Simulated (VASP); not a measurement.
# WSe2 in VASP: a series of runs

Runs on WSe2. Level: PBE+D3(BJ). Tasks: single point.

Everything below comes from runs of VASP 6.6.1. Logs are shortened: lines on timing, memory, paths and dates and some standing lists are left out, and cuts for length are marked.

## Step 1: The cell of the first run

The cell holds a slab with vacuum, 3 atoms: a = 3.244 Å, b = 3.244 Å, c = 24.457 Å, α = 90.00°, β = 90.00°, γ = 120.00°.

## Step 2: Single point, PBE+D3(BJ)

INCAR

```
SYSTEM = WSe2
  PREC = Accurate
  ENCUT = 400
  EDIFF = 1E-6
  ISMEAR = 0
  SIGMA = 0.1
  LREAL = .FALSE.
  LASPH = .TRUE.
  NELM = 120
  ALGO = Normal
  ISIF = 2
  LWAVE = .FALSE.
  LCHARG = .FALSE.
  LDIPOL = .TRUE.
  IDIPOL = 3
  DIPOL = 0.5 0.5 0.255
  GGA = PE
  IVDW = 12
  NBANDS = 20
  GGA_COMPAT = .FALSE.
  NELMDL = -8
```

KPOINTS

```
Automatic mesh
0
G
  12 12 1
  0 0 0
```

POSCAR

```
WSe2
1.0
    3.2437935446      0.0000000000      0.0000000000
   -1.6218967723      2.8092076143      0.0000000000
    0.0000000000      0.0000000000     24.4567237645
W Se
1 2
Direct
    0.0000000000      0.0000000000      0.2551110689
    0.3333333333      0.6666666667      0.3262236577
    0.6666666667      0.3333333333      0.1839984801
```

Potentials or basis: VASP PAW PBE potentials, release 64 (W_sv, Se).

The run is started by

```console
cat potpaw_PBE.64/W_sv/POTCAR potpaw_PBE.64/Se/POTCAR > POTCAR
mpirun -np 1 vasp_std > vasp.out
```

OUTCAR:

```text
SYSTEM = WSe2
   PREC = Accurate
   ENCUT = 400
   EDIFF = 1E-6
   ISMEAR = 0
   LREAL = .FALSE.
   LASPH = .TRUE.
   NELM = 120
   ISIF = 2
   GGA = PE
   IVDW = 12
   NELMDL = -8
 IVDW          = 12

 ion  position               nearest neighbor table
   1  0.000  0.000  0.255-   2 2.56   3 2.56   3 2.56   2 2.56   3 2.56   2 2.56
   2  0.333  0.667  0.326-   1 2.56   1 2.56   1 2.56
   3  0.667  0.333  0.184-   1 2.56   1 2.56   1 2.56

  LATTYP: Found a hexagonal cell.
 ALAT       =     3.2437935446
 C/A-ratio  =     7.5395438792

  Lattice vectors:

 A1 = (   3.2437935446,   0.0000000000,   0.0000000000)
 A2 = (  -1.6218967723,   2.8092076143,   0.0000000000)
 A3 = (   0.0000000000,   0.0000000000,  24.4567237645)

Analysis of symmetry for initial positions (statically):
=====================================================================
 Subroutine PRICEL returns:
 Original cell was already a primitive cell.

 Routine SETGRP: Setting up the symmetry group for a
 hexagonal supercell.

 Subroutine GETGRP returns: Found 12 space group operations
 (whereof  6 operations were pure point group operations)
 out of a pool of 24 trial point group operations.

The static configuration has the point symmetry C_3v.
 The point group associated with its full space group is D_3d.

Analysis of symmetry for dynamics (positions and initial velocities):
=====================================================================
 Subroutine PRICEL returns:
 Original cell was already a primitive cell.

 Routine SETGRP: Setting up the symmetry group for a
 hexagonal supercell.

 Subroutine GETGRP returns: Found 12 space group operations
 (whereof  6 operations were pure point group operations)
 out of a pool of 24 trial point group operations.

The dynamic configuration has the point symmetry C_3v.
 The point group associated with its full space group is D_3d.

 Subroutine INISYM returns: Found 12 space group operations
 (whereof  6 operations are pure point group operations),
 and found     1 'primitive' translations

----------------------------------------------------------------------------------------

                                     Primitive cell

  volume of cell :     222.8616

  direct lattice vectors                    reciprocal lattice vectors
     3.243793545  0.000000000  0.000000000     0.308281025  0.177986133  0.000000000
    -1.621896772  2.809207614  0.000000000     0.000000000  0.355972266  0.000000000
     0.000000000  0.000000000 24.456723765     0.000000000  0.000000000  0.040888551

  length of vectors
     3.243793545  3.243793545 24.456723765     0.355972266  0.355972266  0.040888551

  position of ions in fractional coordinates (direct lattice)
     0.000000000  0.000000000  0.255111069
     0.333333333  0.666666667  0.326223658
     0.666666667  0.333333333  0.183998480

  ion indices of the primitive-cell ions
   primitive index   ion index
                 1           1
                 2           2
                 3           3

----------------------------------------------------------------------------------------

 KPOINTS: Automatic mesh

Automatic generation of k-mesh.
 Grid dimensions read from file:
 generate k-points for:   12   12    1

 Generating k-lattice:

  Cartesian coordinates                     Fractional coordinates (reciprocal lattice)
     0.025690085  0.014832178  0.000000000     0.083333333 -0.000000000  0.000000000
     0.000000000  0.029664355  0.000000000     0.000000000  0.083333333  0.000000000
     0.000000000  0.000000000  0.040888551     0.000000000  0.000000000  1.000000000

  Length of vectors
     0.029664355  0.029664355  0.040888551

  Shift w.r.t. Gamma in fractional coordinates (k-lattice)
     0.000000000  0.000000000  0.000000000

 Subroutine IBZKPT returns following result:
 ===========================================

 Found     19 irreducible k-points:

 Following reciprocal coordinates:
            Coordinates               Weight
  0.000000  0.000000  0.000000      1.000000
  0.083333  0.000000  0.000000      6.000000
  0.166667  0.000000  0.000000      6.000000
  0.250000  0.000000  0.000000      6.000000
  0.333333  0.000000  0.000000      6.000000
  0.416667 -0.000000  0.000000      6.000000
[... 11 lines left out ...]
  0.333333  0.250000  0.000000     12.000000
  0.333333  0.333333  0.000000      2.000000
   k-points           NKPTS =     19   k-points in BZ     NKDIM =     19   number of bands    NBANDS=     20
   number of dos      NEDOS =    301   number of ions     NIONS =      3
   total plane-waves  NPLWV =  92160
   dimension x,y,z NGX =    24 NGY =   24 NGZ =  160
   dimension x,y,z NGXF=    48 NGYF=   48 NGZF=  320
   ions per type =               1   2
   NGX,Y,Z   is equivalent  to a cutoff of  12.30, 12.30, 10.88 a.u.
   NGXF,Y,Z  is equivalent  to a cutoff of  24.60, 24.60, 21.75 a.u.
 SYSTEM =  WSe2
   PREC   = accura    normal or accurate (medium, high low for compatibility)
   ISTART =      0    job   : 0-new  1-cont  2-samecut
   ICHARG =      2    charge: 1-file 2-atom 10-const
   ISPIN  =      1    spin polarized calculation?
   LNONCOLLINEAR =      F non collinear calculations
   LSORBIT =      F    spin-orbit coupling
   LASPH  =      T    aspherical Exc in radial PAW
   ENCUT  =  400.0 eV  29.40 Ry    5.42 a.u.   5.29  5.29 39.88*2*pi/ulx,y,z
   NELM   =    120;   NELMIN=  2; NELMDL= -8     # of ELM steps
   EDIFF  = 0.1E-05   stopping-criterion for ELM
   LREAL  =      F    real-space projection
[... 7 lines left out ...]
   TEBEG  =    0.0;   TEEND  =   0.0 temperature during run
   PSTRESS=    0.0 pullay stress
   NELECT =      26.0000    total number of electrons
   NUPDOWN=      -1.0000    fix difference up-down
   EMIN   =  10.00;   EMAX   =-10.00  energy-range for DOS
   EFERMI =   0.00;   METHOD = LEGACY
   ISMEAR =     0;   SIGMA  =   0.10  broadening in eV -4-tet -1-fermi 0-gaus
   EFERMI_NEDOS =   21; number of points for ismear=-14 and -15
   IALGO  =     38    algorithm
   IMIX   =      4    mixing-type and parameters
     AMIX     =   0.40;   BMIX     =  1.00
     AMIX_MAG =   1.60;   BMIX_MAG =  1.00
  volume/ion in A,a.u.               =      74.29       501.31
  Fermi-wavevector in a.u.,A,eV,Ry     =   0.799934  1.511656  8.706293  0.639894
  Thomas-Fermi vector in A             =   1.907133
   LORBIT       =      0    0 simple, 1 ext, 2 COOP (PROOUT), +10 PAW based schemes
   GGA     = PE    functional components
   LHFCALC =     F    Hartree Fock is set to
   AEXX    =    0.0000 exact exchange contribution
   IVDW    =    12    specifies the selected vdW correction
   LEPSILON=     F    determine dielectric tensor
   LRPA    =     F    only Hartree local field effects (RPA)
 non-spin polarized calculation
 Gauss-broadening in eV      SIGMA  =   0.10
  energy-cutoff  :      400.00
  volume of cell :      222.86
 maximum number of plane-waves:      4073
 NGX is ok and might be reduce to    24
   NGX = 11   NGY = 11   NGZ = 79

 dipolmoment           0.000000      0.000000     -0.000035 electrons x Angstroem

 number of electron      26.0000001 magnetization

 dipolmoment           0.000000      0.000000      0.000001 electrons x Angstroem

 Free energy of the ion-electron system (eV)
  ---------------------------------------------------
  ext. energy  EPLUGINS =         0.00000000
  ---------------------------------------------------
  free energy    TOTEN  =       -20.83261208 eV

  energy without entropy =      -20.82686974  energy(sigma->0) =      -20.82974091

 E-fermi :  -1.3084     XC(G=0):  -3.3847

 val. band max:       -1.3722731392   @ k =   0.2500   0.2500   0.0000
 cond. band min:      -1.2798111735   @ k =   0.1667   0.1667   0.0000
 fundamental gap:      0.0924619657
 Fermi energy:        -1.3084168004

 k-point     1 :       0.0000    0.0000    0.0000
  band No.  band energies     occupation
      1     -76.1212      2.00000
      2     -40.3117      2.00000
      3     -40.2461      2.00000
      4     -40.2461      2.00000
      5     -16.8811      2.00000
      6     -15.8163      2.00000
[... 12 lines left out ...]
     19       2.5780      0.00000
     20       3.1486      0.00000

 k-point     2 :       0.0833    0.0000    0.0000
  band No.  band energies     occupation
      1     -76.1204      2.00000
      2     -40.3084      2.00000
      3     -40.2640      2.00000
      4     -40.2503      2.00000
      5     -16.7679      2.00000
      6     -15.7607      2.00000
[... 12 lines left out ...]
     19       2.7545      0.00000
     20       3.3016      0.00000

 k-point     3 :       0.1667    0.0000    0.0000
  band No.  band energies     occupation
      1     -76.1181      2.00000
      2     -40.3128      2.00000
      3     -40.2991      2.00000
      4     -40.2619      2.00000
      5     -16.4419      2.00000
      6     -15.6009      2.00000
[... 12 lines left out ...]
     19       3.1994      0.00000
     20       3.7145      0.00000

 k-point     4 :       0.2500    0.0000    0.0000
  band No.  band energies     occupation
      1     -76.1149      2.00000
      2     -40.3785      2.00000
      3     -40.2867      2.00000
      4     -40.2775      2.00000
      5     -15.9505      2.00000
      6     -15.3567      2.00000
[... 314 lines left out ...]
 k-point    18 :       0.3333    0.2500    0.0000
  band No.  band energies     occupation
      1     -76.1075      2.00000
      2     -40.4610      2.00000
      3     -40.3863      2.00000
      4     -40.2572      2.00000
      5     -14.6068      2.00000
      6     -14.4342      2.00000
[... 12 lines left out ...]
     19       5.2794      0.00000
     20       6.0726      0.00000

 k-point    19 :       0.3333    0.3333    0.0000
  band No.  band energies     occupation
      1     -76.1071      2.00000
      2     -40.4291      2.00000
      3     -40.4291      2.00000
      4     -40.2555      2.00000
      5     -14.4451      2.00000
      6     -14.4451      2.00000
[... 12 lines left out ...]
     19       6.2991      0.00000
     20       6.2991      0.00000

------------------------ aborting loop because EDIFF is reached ----------------------------------------

 vacuum level on the upper side and lower side of the slab       (xc-potential included)        -0.042        -0.039

 Edisp (eV)   -1.02848

 E8    (eV) :    -0.4886

  FORCE on cell =-STRESS in cart. coord.  units (eV):
  Direction    XX          YY          ZZ          XY          YZ          ZX
  --------------------------------------------------------------------------------------
  -------------------------------------------------------------------------------------
  Total       0.06950     0.06950     0.12904    -0.00000     0.00000    -0.00000
  in kB       0.49966     0.49966     0.92769    -0.00000     0.00000    -0.00000
  external pressure =        0.64 kB  Pullay stress =        0.00 kB

 VOLUME and BASIS-vectors are now :
 -----------------------------------------------------------------------------
  energy-cutoff  :      400.00
  volume of cell :      222.86
      direct lattice vectors                 reciprocal lattice vectors
     3.243793545  0.000000000  0.000000000     0.308281025  0.177986133  0.000000000
    -1.621896772  2.809207614  0.000000000     0.000000000  0.355972266  0.000000000
     0.000000000  0.000000000 24.456723765     0.000000000  0.000000000  0.040888551

 POSITION                                       TOTAL-FORCE (eV/Angst)
 -----------------------------------------------------------------------------------
      0.00000      0.00000      6.23918         0.000000      0.000000      0.000000
     -0.00000      1.87281      7.97836        -0.000000     -0.000000      0.045835
      1.62190      0.93640      4.50000         0.000000      0.000000     -0.045835
 -----------------------------------------------------------------------------------
    total drift:                               -0.000000      0.000000      0.000157

  FREE ENERGIE OF THE ION-ELECTRON SYSTEM (eV)
  ---------------------------------------------------
  free  energy   TOTEN  =       -21.8610932712 eV

  energy  without entropy=      -21.8553509347  energy(sigma->0) =      -21.85822210

 vacuum level on the upper side and lower side of the slab         2.956         2.956
```

It took 3.2 min on 1 thread of Intel Xeon 8259CL, shared host; peak memory 0.3 GiB.

Results:

```yaml
Free_energy: -21.8611 eV
Largest_force: 0.046 eV/Å
Band_gap_on_the_k_mesh: zero (bands 13 and 14 overlap by 0.35 eV)
Dispersion_energy_per_atom: -0.343 eV
```

Forces on the atoms (eV/Å):
```
W    0.000  0.000  0.000
Se   0.000  0.000  0.046
Se   0.000  0.000 -0.046
```

Levels at points of the mesh, in eV from the Fermi level:
```
           k point  band 9  band 10  band 11  band 12  band 13  band 14  band 15  band 16  band 17  band 18
(0.00, 0.00, 0.00)   -3.20    -3.20    -1.45    -0.58    -0.58     0.43     0.43     3.51     3.51     3.58
(0.50, 0.00, 0.00)   -4.96    -3.59    -3.09    -2.39    -1.32     1.71     1.97     3.55     3.64     4.17
```

Caveat: spin-orbit coupling is left out, which moves the levels of the heavy elements.

## Step 3: Single point, PBE+D3(BJ)

This run uses another cell than the first one.

INCAR

```
PREC = Accurate
ENCUT = 400
EDIFF = 1E-6
ISMEAR = 0
SIGMA = 0.1
LREAL = F
LASPH = T
NELM = 120
ALGO = Normal
ISIF = 2
LWAVE = F
LCHARG = F
LDIPOL = T
IDIPOL = 3
DIPOL = 0.5 0.5 0.500
GGA = PE
IVDW = 12
NBANDS = 20
GGA_COMPAT = F
NELMDL = -8
```

KPOINTS

```
regular mesh
0
Gamma
  15 15 1
```

POSCAR

```
WSe2
1.0
    3.2437935446      0.0000000000      0.0000000000
   -1.6218967723      2.8092076143      0.0000000000
    0.0000000000      0.0000000000     32.0000000000
W Se
1 2
Direct
    0.0000000000      0.0000000000      0.5000000000
    0.3333333333      0.6666666667      0.5543494044
    0.6666666667      0.3333333333      0.4456505956
```

Potentials or basis: VASP PAW PBE potentials, release 64 (W_sv, Se).

The run is started by

```console
cat potpaw_PBE.64/W_sv/POTCAR potpaw_PBE.64/Se/POTCAR > POTCAR
mpirun -np 1 vasp_std > vasp.out
```

Wall time 2.3 min (1 thread of Intel Xeon 8481C, shared host); peak memory 0.39 GiB.

Results (log left out):

* Free energy: -21.8635 eV
* Largest force: 0.039 eV/Å
* Band gap on the k mesh: zero (bands 13 and 14 overlap by 0.45 eV)
* Dispersion energy per atom: -0.343 eV

Forces on the atoms (eV/Å):
```
W    0.000  0.000  0.000
Se   0.000  0.000  0.039
Se   0.000  0.000 -0.039
```

Levels at points of the mesh, in eV from the Fermi level:
```tsv
k point	band 10	band 11	band 12	band 13	band 14	band 15	band 16	band 17
(0.00, 0.00, 0.00)	-3.19	-1.44	-0.58	-0.58	0.44	0.44	3.51	3.51
```

Caveat: spin-orbit coupling is left out, which moves the levels of the heavy elements.

## Step 4: Single point, PBE+D3(BJ)

This run uses another cell than the first one.

INCAR

```
SYSTEM = WSe2
PREC     = Accurate       ! precision mode
ENCUT    = 400            ! plane-wave cutoff, eV
EDIFF    = 1E-6           ! SCF threshold, eV
ISMEAR   = 0              ! smearing method
SIGMA    = 0.1            ! smearing width, eV
LREAL    = .False.        ! projectors in reciprocal space
LASPH    = .True.         ! aspherical terms in the spheres
NELM     = 120            ! most SCF steps
ALGO     = Normal         ! electronic algorithm
ISIF     = 2              ! what is computed and relaxed
LWAVE    = .False.        ! write WAVECAR
LCHARG   = .False.        ! write CHGCAR
LDIPOL   = .True.       
IDIPOL   = 3            
DIPOL    = 0.5 0.5 0.500
GGA      = PE             ! functional
IVDW     = 12             ! dispersion correction
NBANDS   = 20             ! bands
GGA_COMPAT= .False.      
NELMDL   = -8
```

KPOINTS

```
regular mesh
0
Gamma
  15 15 1
  0 0 0
```

POSCAR is that of step 3.

The run is started by

```console
cat potpaw_PBE.64/W_sv/POTCAR potpaw_PBE.64/Se/POTCAR > POTCAR
mpirun -np 1 vasp_std > vasp.out
```

Run time: 3.1 min. Hardware: 1 thread of Intel Xeon 8481C, shared host; peak memory 0.39 GiB.

It converged, with:

```
Free energy                : -21.8635 eV
Largest force              : 0.039 eV/Å
Band gap on the k mesh     : zero (bands 13 and 14 overlap by 0.45 eV)
Dispersion energy per atom : -0.343 eV
```

Forces in eV/Å, atoms in the order of the input:
```
W    0.000  0.000  0.000
Se   0.000  0.000  0.039
Se   0.000  0.000 -0.039
```

Levels at points of the mesh, in eV from the Fermi level:
```
           k point  band 11  band 12  band 13  band 14  band 15  band 16
(0.00, 0.00, 0.00)    -1.44    -0.58    -0.58     0.44     0.44     3.51
```

Caveat: spin-orbit coupling is left out, which moves the levels of the heavy elements.

## Step 5: Single point, PBE+D3(BJ)

This run uses another cell than the first one.

INCAR

```
ALGO = Normal
DIPOL = 0.5 0.5 0.500
EDIFF = 1E-6
ENCUT = 400
GGA = PE
GGA_COMPAT = F
IDIPOL = 3
ISIF = 2
ISMEAR = 0
IVDW = 12
LASPH = T
LCHARG = F
LDIPOL = T
LREAL = F
LWAVE = F
NBANDS = 20
NELM = 120
NELMDL = -8
PREC = Accurate
SIGMA = 0.1
```

KPOINTS

```
k-points
0
Gamma
  15 15 1
```

POSCAR

```
WSe2
1.0
    3.2470696679      0.0000000000      0.0000000000
   -1.6235348339      2.8120448203      0.0000000000
    0.0000000000      0.0000000000     32.0000000000
W Se
1 2
Direct
    0.0000000000      0.0000000000      0.5000000000
    0.3333333333      0.6666666667      0.5542426158
    0.6666666667      0.3333333333      0.4457573842
```

The run is started by

```console
cat potpaw_PBE.64/W_sv/POTCAR potpaw_PBE.64/Se/POTCAR > POTCAR
mpirun -np 1 vasp_std > vasp.out
```

It took 4.2 min on 1 thread of Intel Xeon 8481C, shared host; peak memory 0.39 GiB.

The run converged. Its results:

- Free energy: -21.8633 eV
- Largest force: 0.067 eV/Å
- Band gap on the k mesh: zero (bands 13 and 14 overlap by 0.45 eV)
- Dispersion energy per atom: -0.342 eV

Forces in eV/Å, atoms in the order of the input:
```
W    0.000  0.000  0.000
Se   0.000  0.000  0.067
Se   0.000  0.000 -0.067
```

Levels at points of the mesh, in eV from the Fermi level:
```
           k point  band 10  band 11  band 12  band 13  band 14  band 15  band 16  band 17
(0.00, 0.00, 0.00)    -3.22    -1.43    -0.60    -0.60     0.41     0.41     3.51     3.51
```

Caveat: spin-orbit coupling is left out, which moves the levels of the heavy elements.

## Step 6: Overview

| cell | k mesh | gap on the mesh (eV) | largest force (eV/Å) |
| --- | --- | --- | --- |
| a = 3.244, b = 3.244, c = 24.457 Å, angles 90.0, 90.0, 120.0°, 3 atoms, atomic positions A | 12 × 12 × 1 | none | 0.05 |
| a = 3.244, b = 3.244, c = 32.000 Å, angles 90.0, 90.0, 120.0°, 3 atoms, atomic positions A | 15 × 15 × 1 | none | 0.04 |
| a = 3.247, b = 3.247, c = 32.000 Å, angles 90.0, 90.0, 120.0°, 3 atoms, atomic positions B | 15 × 15 × 1 | none | 0.07 |

Alike in all rows: task single point; level PBE+D3(BJ); potentials or basis VASP PAW PBE potentials, release 64 (W_sv, Se); no spin polarisation; cutoff (eV) 400; smearing gaussian 0.1 eV.

Caveats: spin-orbit coupling is left out, which moves the levels of the heavy elements.

Total energies depend on the potentials used, so only differences within one code and one set of settings carry meaning.

The gap in the log of VASP goes by the Fermi energy; the results here count the filled bands.